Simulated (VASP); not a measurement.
# NiO (Fm-3m) in VASP: single point with r2SCAN

Aim: the single point of NiO with r2SCAN.

Everything below comes from runs of VASP 6.6.1. Logs are shortened: lines on timing, memory, paths and dates and some standing lists are left out, and cuts for length are marked.

**1. The cell of the first run**

Symmetry: Fm-3m, No. 225, cubic system. Conventional cell: a = 4.103 Å, b = 4.103 Å, c = 4.103 Å, α = 90.00°, β = 90.00°, γ = 90.00°. Ni (site symmetry m-3m) has 6 O at 2.05 Å within 2.7 Å. Within 2.7 Å of O (site symmetry m-3m) lie 6 Ni at 2.05 Å.

**2. Single point, r2SCAN, collinear spin, ferromagnetic start (8.63 Å³/atom)**

The input, POSCAR:

```
NiO
1.0
    0.0000000000      2.0514606085      2.0514606085
    2.0514606085      0.0000000000      2.0514606085
    2.0514606085      2.0514606085      0.0000000000
Ni O
1 1
Direct
    0.0000000000      0.0000000000      0.0000000000
    0.5000000000      0.5000000000      0.5000000000
```

The input, INCAR.step1:

```
SYSTEM = NiO
PREC = Accurate
ENCUT = 1480
ISMEAR = 0
SIGMA = 0.02
LREAL = .False.
LASPH = .True.
NELM = 200
ISPIN = 2
MAGMOM = 1.84 0.31
LMAXMIX = 4
NBANDS = 23
GGA = PE
ALGO = Normal
EDIFF = 1E-5
LWAVE = .True.
LCHARG = .False.
GGA_COMPAT = .False.
```

The input, INCAR.step2:

```
SYSTEM = NiO
PREC = Accurate
ENCUT = 1480
EDIFF = 1E-6
ISMEAR = 0
SIGMA = 0.02
LREAL = .False.
LASPH = .True.
NELM = 200
ALGO = Normal
ISIF = 2
LWAVE = .False.
LCHARG = .True.
ISPIN = 2
MAGMOM = 1.84 0.31
LORBIT = 11
LMAXMIX = 4
METAGGA = R2SCAN
LMIXTAU = .True.
LELF = .True.
LVHAR = .True.
NBANDS = 23
ISTART = 1
GGA_COMPAT = .False.
```

The input, KPOINTS:

```
Automatic mesh
0
Gamma
  12 12 12
  0 0 0
```

Potentials or basis: VASP PAW PBE potentials, release 64 (Ni_sv_GW, O_h).

The run is started by

```sh
$ cat potpaw_PBE.64/Ni_sv_GW/POTCAR potpaw_PBE.64/O_h/POTCAR > POTCAR
$ cp INCAR.step1 INCAR
$ mpirun -np 1 vasp_std > vasp.out
$ cp INCAR.step2 INCAR
$ mpirun -np 1 vasp_std > vasp.out
```

OUTCAR:

```text
SYSTEM = NiO
   PREC = Accurate
   ENCUT = 1480
   EDIFF = 1E-6
   ISMEAR = 0
   LREAL = .False.
   LASPH = .True.
   NELM = 200
   ISIF = 2
   ISPIN = 2
   LORBIT = 11
   METAGGA = R2SCAN
   ISTART = 1

 ion  position               nearest neighbor table
   1  0.000  0.000  0.000-   2 2.05   2 2.05   2 2.05   2 2.05   2 2.05   2 2.05
   2  0.500  0.500  0.500-   1 2.05   1 2.05   1 2.05   1 2.05   1 2.05   1 2.05

  LATTYP: Found a face centered cubic cell.
 ALAT       =     4.1029212170

  Lattice vectors:

 A1 = (   0.0000000000,   2.0514606085,   2.0514606085)
 A2 = (   2.0514606085,   0.0000000000,   2.0514606085)
 A3 = (   2.0514606085,   2.0514606085,   0.0000000000)

Analysis of symmetry for initial positions (statically):
=====================================================================
 Subroutine PRICEL returns:
 Original cell was already a primitive cell.

 Routine SETGRP: Setting up the symmetry group for a
 face centered cubic supercell.

 Subroutine GETGRP returns: Found 48 space group operations
 (whereof 48 operations were pure point group operations)
 out of a pool of 48 trial point group operations.

The static configuration has the point symmetry O_h .

Analysis of symmetry for dynamics (positions and initial velocities):
=====================================================================
 Subroutine PRICEL returns:
 Original cell was already a primitive cell.

 Routine SETGRP: Setting up the symmetry group for a
 face centered cubic supercell.

 Subroutine GETGRP returns: Found 48 space group operations
 (whereof 48 operations were pure point group operations)
 out of a pool of 48 trial point group operations.

The dynamic configuration has the point symmetry O_h .

Analysis of structural, dynamic, and magnetic symmetry:
=====================================================================
 Subroutine PRICEL returns:
 Original cell was already a primitive cell.

 Routine SETGRP: Setting up the symmetry group for a
 face centered cubic supercell.

 Subroutine GETGRP returns: Found 48 space group operations
 (whereof 48 operations were pure point group operations)
 out of a pool of 48 trial point group operations.

The overall configuration has the point symmetry O_h .

[... 116 lines left out ...]
   IMIX   =      4    mixing-type and parameters
     AMIX     =   0.40;   BMIX     =  1.00
     AMIX_MAG =   1.60;   BMIX_MAG =  1.00
  volume/ion in A,a.u.               =       8.63        58.26
  Fermi-wavevector in a.u.,A,eV,Ry     =   1.827001  3.452531 45.415320  3.337932
  Thomas-Fermi vector in A             =   2.882194
   LORBIT       =     11    0 simple, 1 ext, 2 COOP (PROOUT), +10 PAW based schemes
   METAGGA = R2SCAN    functional components
   LHFCALC =     F    Hartree Fock is set to
   AEXX    =    0.0000 exact exchange contribution
   IVDW    =     0    specifies the selected vdW correction
   LEPSILON=     F    determine dielectric tensor
   LRPA    =     F    only Hartree local field effects (RPA)
 spin polarized calculation
 Gauss-broadening in eV      SIGMA  =   0.02
  energy-cutoff  :     1480.00
  volume of cell :       17.27
 maximum number of plane-waves:      2252
   NGX = 19   NGY = 19   NGZ = 19

 number of electron      24.0000004 magnetization       1.9999691

 Free energy of the ion-electron system (eV)
  ---------------------------------------------------
  ext. energy  EPLUGINS =         0.00000000
  ---------------------------------------------------
  free energy    TOTEN  =       -21.08296522 eV

  energy without entropy =      -21.08296522  energy(sigma->0) =      -21.08296522

 E-fermi :   8.2773     XC(G=0): -14.2067

 val. band max:        7.8909033941   @ k =   0.5000   0.0000   0.0000
 cond. band min:       8.5190317234   @ k =   0.0000   0.0000   0.0000
 fundamental gap:      0.6281283294
 Fermi energy:         8.2772885385

 spin component 1

 k-point     1 :       0.0000    0.0000    0.0000
  band No.  band energies     occupation
      1    -100.9992      1.00000
      2     -59.8967      1.00000
      3     -59.8967      1.00000
      4     -59.8965      1.00000
      5     -13.8642      1.00000
      6       3.7323      1.00000
[... 613 lines left out ...]
     22      40.2416      0.00000
     23      40.4490      0.00000

 [... further k-points ...]

 spin component 2

 k-point     1 :       0.0000    0.0000    0.0000
  band No.  band energies     occupation
      1     -97.8453      1.00000
      2     -56.8928      1.00000
      3     -56.8928      1.00000
      4     -56.8844      1.00000
      5     -13.3464      1.00000
      6       5.3920      1.00000
[... 613 lines left out ...]
     22      40.8731      0.00000
     23      41.1262      0.00000

 [... further k-points ...]

------------------------ aborting loop because EDIFF is reached ----------------------------------------

  FORCE on cell =-STRESS in cart. coord.  units (eV):
  Direction    XX          YY          ZZ          XY          YZ          ZX
  --------------------------------------------------------------------------------------
  -------------------------------------------------------------------------------------
  Total        1.6438091      1.6438091      1.6438091      0.0000000      0.0000000      0.0000000
  in kB      152.5254841    152.5254841    152.5254841      0.0000000      0.0000000      0.0000000
  external PRESSURE =     152.5254841 kB  Pullay stress =       0.0000000 kB

 VOLUME and BASIS-vectors are now :
 -----------------------------------------------------------------------------
  energy-cutoff  :     1480.00
  volume of cell :       17.27
      direct lattice vectors                 reciprocal lattice vectors
     0.000000000  2.051460608  2.051460608    -0.243728784  0.243728784  0.243728784
     2.051460608  0.000000000  2.051460608     0.243728784 -0.243728784  0.243728784
     2.051460608  2.051460608  0.000000000     0.243728784  0.243728784 -0.243728784

 POSITION                                       TOTAL-FORCE (eV/Angst)
 -----------------------------------------------------------------------------------
      0.00000      0.00000      0.00000         0.000000      0.000000      0.000000
      2.05146      2.05146      2.05146         0.000000      0.000000     -0.000000
 -----------------------------------------------------------------------------------
    total drift:                                0.000000      0.000000      0.000000

  FREE ENERGIE OF THE ION-ELECTRON SYSTEM (eV)
  ---------------------------------------------------
  free  energy   TOTEN  =       -21.0829652218 eV

  energy  without entropy=      -21.0829652218  energy(sigma->0) =      -21.08296522

 total charge

# of ion       s       p       d       f       tot
--------------------------------------------------
    1        2.153   6.237   7.750   0.013  16.153
    2        1.035   2.355   0.000   0.000   3.389
--------------------------------------------------
tot          3.188   8.592   7.750   0.013  19.542

 magnetization (x)

# of ion       s       p       d       f       tot
--------------------------------------------------
    1        0.007   0.010   1.680   0.000   1.697
    2        0.030   0.189   0.000   0.000   0.219
--------------------------------------------------
tot          0.037   0.199   1.680   0.000   1.916
```

Run time: 7.8 min. Hardware: 1 thread of Intel Xeon 6975P-C (Granite Rapids), shared host; peak memory 0.45 GiB.

Results:

```yaml
Free_energy: -21.0830 eV
Pressure: 15.3 GPa
Band_gap_on_the_k_mesh: 0.63 eV (least direct gap 1.78 eV)
Net_moment: 2.00 μB per cell
Site_moments: Ni +1.70; O +0.22 μB
Valence_electrons_inside_the_program's_atomic_spheres: Ni 16.15; O 3.39
```

Caveat: the cell stands under pressure; the PAW data sets were made with another functional, which shifts forces and pressure a little; a cell with one magnetic atom can't hold antiferromagnetic order, which such compounds often take. A k mesh can miss the band edges.
